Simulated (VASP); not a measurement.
# Sn (Fd-3m) in VASP: settings compared, part 2 of 2

VASP 6.6.1. Earlier steps stand in the parts before.

## (4) Elastic constants, LDA

INCAR reads:

```
  PREC = Accurate
  ENCUT = 600
  EDIFF = 1E-8
  ISMEAR = -1
  SIGMA = 0.05
  LREAL = F
  LASPH = T
  NELM = 80
  ALGO = Normal
  ISIF = 3
  LWAVE = F
  LCHARG = F
  NBANDS = 21
  IBRION = 6
  NFREE = 2
  POTIM = 0.015
  NSW = 1
```

KPOINTS reads:

```
regular mesh
0
Gamma
  5 5 5
```

POSCAR reads:

```
Sn
1.0
    0.0000000000      3.2333428000      3.2333428000
    3.2333428000      0.0000000000      3.2333428000
    3.2333428000      3.2333428000      0.0000000000
Sn
2
Direct
    0.7500000000      0.7500000000      0.7500000000
    0.5000000000      0.5000000000      0.5000000000
```

Potentials or basis: VASP PAW LDA potentials, release 64 (Sn_d).

On the command line:

```sh
> cat potpaw_LDA.64/Sn_d/POTCAR > POTCAR
> mpirun -np 1 vasp_std > vasp.out
```

OUTCAR:

```text
PREC = Accurate
   ENCUT = 600
   EDIFF = 1E-8
   ISMEAR = -1
   LREAL = F
   LASPH = T
   NELM = 80
   ISIF = 3
   IBRION = 6
   NFREE = 2
   POTIM = 0.015
   NSW = 1

 ion  position               nearest neighbor table
   1  0.750  0.750  0.750-   2 2.80   2 2.80   2 2.80   2 2.80
   2  0.500  0.500  0.500-   1 2.80   1 2.80   1 2.80   1 2.80

  LATTYP: Found a face centered cubic cell.
 ALAT       =     6.4666856000

  Lattice vectors:

 A1 = (   0.0000000000,   3.2333428000,   3.2333428000)
 A2 = (   3.2333428000,   0.0000000000,   3.2333428000)
 A3 = (   3.2333428000,   3.2333428000,   0.0000000000)

Analysis of symmetry for initial positions (statically):
=====================================================================
 Subroutine PRICEL returns:
 Original cell was already a primitive cell.

 Routine SETGRP: Setting up the symmetry group for a
 face centered cubic supercell.

 Subroutine GETGRP returns: Found 48 space group operations
 (whereof 24 operations were pure point group operations)
 out of a pool of 48 trial point group operations.

The static configuration has the point symmetry T_d .
 The point group associated with its full space group is O_h .

Analysis of symmetry for dynamics (positions and initial velocities):
=====================================================================
 Subroutine PRICEL returns:
 Original cell was already a primitive cell.

 Routine SETGRP: Setting up the symmetry group for a
 face centered cubic supercell.

 Subroutine GETGRP returns: Found 48 space group operations
 (whereof 24 operations were pure point group operations)
 out of a pool of 48 trial point group operations.

The dynamic configuration has the point symmetry T_d .
 The point group associated with its full space group is O_h .

 Subroutine INISYM returns: Found 48 space group operations
 (whereof 24 operations are pure point group operations),
 and found     1 'primitive' translations

----------------------------------------------------------------------------------------

                                     Primitive cell

  volume of cell :      67.6060

  direct lattice vectors                    reciprocal lattice vectors
     0.000000000  3.233342800  3.233342800    -0.154638723  0.154638723  0.154638723
     3.233342800  0.000000000  3.233342800     0.154638723 -0.154638723  0.154638723
     3.233342800  3.233342800  0.000000000     0.154638723  0.154638723 -0.154638723

  length of vectors
     4.572637240  4.572637240  4.572637240     0.267842124  0.267842124  0.267842124

  position of ions in fractional coordinates (direct lattice)
[... 213 lines left out ...]
  FREE ENERGIE OF THE ION-ELECTRON SYSTEM (eV)
  ---------------------------------------------------
  free  energy   TOTEN  =        -8.8569970322 eV

  energy  without entropy=       -8.8529863573  energy(sigma->0) =       -8.85499169

[... ionic steps 4 to 12 ...]

--------------------------------------- Ionic step       13  -------------------------------------------

 number of electron      28.0000004 magnetization

------------------------ aborting loop because EDIFF is reached ----------------------------------------
[... 67 lines left out ...]
--------------------------------------- Ionic step       15  -------------------------------------------

 number of electron      28.0000004 magnetization

 Free energy of the ion-electron system (eV)
  ---------------------------------------------------
  ext. energy  EPLUGINS =         0.00000000
  ---------------------------------------------------
  free energy    TOTEN  =        -8.86206286 eV

  energy without entropy =       -8.85820932  energy(sigma->0) =       -8.86013609

 E-fermi :   5.4122     XC(G=0):  -9.2334

 val. band max:        5.0326322624   @ k =   0.2000   0.0000   0.0000
 cond. band min:       5.4552109929   @ k =   0.0000   0.4000   0.0000
 fundamental gap:      0.4225787305
 Fermi energy:         5.4121969214

 k-point     1 :       0.0000    0.0000    0.0000
  band No.  band energies     occupation
      1     -16.1410      2.00000
      2     -16.1357      2.00000
      3     -16.1300      2.00000
      4     -16.0729      2.00000
      5     -16.0729      2.00000
      6     -15.7535      2.00000
[... 565 lines left out ...]
     20      14.0312      0.00000
     21      16.1219      0.00000

 [... further k-points ...]
[... 5 lines left out ...]
  --------------------------------------------------------------------------------------
  -------------------------------------------------------------------------------------
  Total        0.1708671      0.1746719      0.1746719     -0.0000000      0.1498616      0.0000000
  in kB        4.0493348      4.1395042      4.1395042     -0.0000000      3.5515326      0.0000000
  external PRESSURE =       4.1094478 kB  Pullay stress =       0.0000000 kB
[... 17 lines left out ...]
  FREE ENERGIE OF THE ION-ELECTRON SYSTEM (eV)
  ---------------------------------------------------
  free  energy   TOTEN  =        -8.8620628615 eV

  energy  without entropy=       -8.8582093157  energy(sigma->0) =       -8.86013609

 INTERNAL STRAIN TENSORS FROM STRAINED CELLS
 ============================================

 INTERNAL STRAIN TENSOR FOR ION    1 for displacements in x,y,z  (eV/Angst):
          X           Y           Z          XY          YZ          ZX
  --------------------------------------------------------------------------------
  x    -0.00000    -0.00000    -0.00000    -0.00000    -9.88200     0.00000
  y    -0.00000    -0.00000    -0.00000     0.00000     0.00000    -9.88133
  z    -0.00000    -0.00000     0.00000    -9.88445     0.00000     0.00000

 INTERNAL STRAIN TENSORS FROM DISPLACED ATOMS
 ============================================

 INTERNAL STRAIN TENSOR FOR ION    1 for displacements in x,y,z  (eV/Angst):
          X           Y           Z          XY          YZ          ZX
  --------------------------------------------------------------------------------
  x    -0.00000     0.00000     0.00000     0.00000    -9.99418     0.00000
  y     0.00000    -0.00000     0.00000    -0.00000     0.00000    -9.99418
  z     0.00000     0.00000    -0.00000    -9.99418     0.00000     0.00000

 INTERNAL STRAIN TENSOR FOR ION    2 for displacements in x,y,z  (eV/Angst):
          X           Y           Z          XY          YZ          ZX
  --------------------------------------------------------------------------------
  x     0.00000     0.00000     0.00000     0.00000     9.99418    -0.00000
  y     0.00000     0.00000     0.00000     0.00000     0.00000     9.99418
  z     0.00000     0.00000     0.00000     9.99418    -0.00000     0.00000

 Eigenvectors and eigenvalues of the dynamical matrix
 ----------------------------------------------------

   1 f  =    5.572891 THz    35.015505 2PiTHz  185.891623 cm-1    23.047613 meV
             X         Y         Z           dx          dy          dz
      4.850014  4.850014  4.850014     0.000000   -0.707107    0.000000
      3.233343  3.233343  3.233343     0.000000    0.707107    0.000000
[... 21 lines left out ...]
   6 f  =    0.000000 THz     0.000000 2PiTHz    0.000000 cm-1     0.000000 meV
             X         Y         Z           dx          dy          dz
      4.850014  4.850014  4.850014     0.000000    0.000000    0.707107
      3.233343  3.233343  3.233343     0.000000    0.000000    0.707107

--------------------------------------------------------------------------------------------------------

 ELASTIC MODULI CONTR FROM IONIC RELAXATION (kBar)
 Direction    XX          YY          ZZ          XY          YZ          ZX
 --------------------------------------------------------------------------------
 XX          -0.0000      0.0000      0.0000      0.0000     -0.0000      0.0000
 YY           0.0000     -0.0000      0.0000     -0.0000      0.0000     -0.0000
 ZZ           0.0000      0.0000     -0.0000     -0.0000      0.0000      0.0000
 XY           0.0000     -0.0000     -0.0000   -313.8359      0.0000     -0.0000
 YZ          -0.0000      0.0000      0.0000      0.0000   -313.8359      0.0000
 ZX           0.0000     -0.0000      0.0000     -0.0000      0.0000   -313.8359
 --------------------------------------------------------------------------------

 TOTAL ELASTIC MODULI (kBar)
 Direction    XX          YY          ZZ          XY          YZ          ZX
 --------------------------------------------------------------------------------
 XX         690.2973    355.6447    355.6447      0.0000     -0.0000      0.0000
 YY         355.6447    690.2973    355.6447     -0.0000      0.0000     -0.0000
 ZZ         355.6447    355.6447    690.2973     -0.0000      0.0000     -0.0000
 XY           0.0000     -0.0000     -0.0000    113.1319      0.0000     -0.0000
 YZ          -0.0000      0.0000      0.0000      0.0000    113.1319      0.0000
 ZX           0.0000     -0.0000     -0.0000     -0.0000      0.0000    113.1319
 --------------------------------------------------------------------------------
```

OSZICAR:

```text
N       E                     dE             d eps       ncg     rms          rms(c)
DAV:   1     0.236677187229E+03    0.23668E+03   -0.15750E+04   425   0.213E+03
DAV:   2     0.182995280710E+02   -0.21838E+03   -0.21464E+03   420   0.481E+02
DAV:   3    -0.809802923027E+01   -0.26398E+02   -0.26254E+02   495   0.148E+02
DAV:   4    -0.896866558938E+01   -0.87064E+00   -0.87030E+00   455   0.303E+01
[... 182 lines left out ...]
DAV:   3    -0.886208485228E+01   -0.35508E-04   -0.78080E-04  1367   0.259E-01    0.523E-02
DAV:   4    -0.886206392597E+01    0.20926E-04   -0.75805E-05  1723   0.947E-02    0.997E-03
DAV:   5    -0.886206295042E+01    0.97555E-06   -0.68524E-06  1469   0.224E-02    0.201E-03
DAV:   6    -0.886206287001E+01    0.80416E-07   -0.76423E-07  1497   0.110E-02    0.738E-04
DAV:   7    -0.886206286154E+01    0.84701E-08   -0.59420E-08  1217   0.194E-03
  15 F= -.88620629E+01 E0= -.88601361E+01  d E =-.385355E-02
```

Run time: 9.7 min. Hardware: 1 thread of Intel Xeon Platinum 8488C (Sapphire Rapids), shared host; peak memory 0.24 GiB.

Results:

```
Elastic constants C11, C12, C44 : 69, 36, 11 GPa
Voigt bulk modulus              : 47 GPa
Highest phonon frequency at Γ   : 186 cm⁻¹
```

Phonon frequencies in cm⁻¹ (negative: imaginary):
| q point | frequencies |
| --- | --- |
| (0.000, 0.000, 0.000) | 0 0 0 186 186 186 |

Elastic tensor in Voigt notation (GPa, in the Cartesian axes of the cell as first typed):
```
69 36 36  0  0  0
36 69 36  0  0  0
36 36 69  0  0  0
 0  0  0 11  0  0
 0  0  0  0 11  0
 0  0  0  0  0 11
```

Clamped-ion elastic tensor (GPa):
```
69 36 36  0  0  0
36 69 36  0  0  0
36 36 69  0  0  0
 0  0  0 43  0  0
 0  0  0  0 43  0
 0  0  0  0  0 43
```

On the elastic constants: the cell is under a pressure of 0.40 GPa, the mean of the first three numbers on the first "in kB" line of OUTCAR. That line isn't among those quoted here. By the convention of its IBRION = 6 tables, VASP leaves the pressure out of the nine constants of the upper-left block (C11, C12, …, C33). The slopes of stress against strain, which give the moduli and decide stability, include it. So 0.40 GPa was added to those nine, and the others, such as C44, are unchanged. The table in the OUTCAR excerpt is as VASP printed it.

Caveat: spin-orbit coupling is left out, which moves the levels of the heavy elements.
